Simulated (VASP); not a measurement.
Set up this calculation in VASP 6.6.1, as the native input.

| Property | Result |
| --- | --- |
| Task | single point |
| Functional | PBE |
| Potentials or basis | VASP PAW PBE potentials, release 64 (Cs_sv, Pd, C) |
| Cutoff | 520 eV |
| k mesh | 3 × 3 × 3 |
| Occupations | fermi-dirac, width 0.05 eV |
| Spin | no spin polarisation |
| Dipole correction | no |
| Further INCAR settings | ALGO = Normal; EDIFF = 1e-06; NBANDS = 22 |

The structure of CsPdC2 lies in POSCAR:

```
CsPdC2
1.0
    2.8117880000      4.8943910000     -0.1099100000
   -2.8387420000      4.9099530000     -0.0757000000
   -0.0322270000     -0.1009490000      5.3725000000
Cs Pd C
1 1 2
Direct
    0.6654894449      0.6585691406      0.7317266875
    0.0040006501      1.0013784114      1.0045932168
    0.9841400662      0.0192447239      0.3877004486
   -0.0244949666      1.0078909249      0.6274566964
```

These files were run (other wordings do the same):

INCAR

```
SYSTEM = CsPdC2
ALGO = Normal
EDIFF = 1E-6
ENCUT = 520
GGA = PE
GGA_COMPAT = .False.
ISIF = 2
ISMEAR = -1
LASPH = .True.
LCHARG = .False.
LREAL = .False.
LWAVE = .False.
NBANDS = 22
NELM = 120
PREC = Accurate
SIGMA = 0.05
```

KPOINTS

```
k-points
0
Gamma
  3 3 3
  0 0 0
```

Potentials or basis: VASP PAW PBE potentials, release 64 (Cs_sv, Pd, C).

The run is started by

```sh
$ cat potpaw_PBE.64/Cs_sv/POTCAR potpaw_PBE.64/Pd/POTCAR potpaw_PBE.64/C/POTCAR > POTCAR
$ mpirun -np 1 vasp_std > vasp.out
```

It gave:

The pressure is -2.1 GPa, the largest force is 0.855 eV/Å and the band gap on the k mesh is zero (an odd number of electrons rules out a gap without spin polarisation).

Caveat: the k points lie up to 0.43 Å⁻¹ apart, too coarse for converged energies and pressures of a metal; spin-orbit coupling is left out, which moves the levels of the heavy elements; an odd number of electrons without spin polarisation forces a metal; a magnetic or distorted state may lie lower.

Run time: 91 s on 1 thread of Intel Xeon 8259CL, with other jobs on the host, peak memory 0.27 GiB.
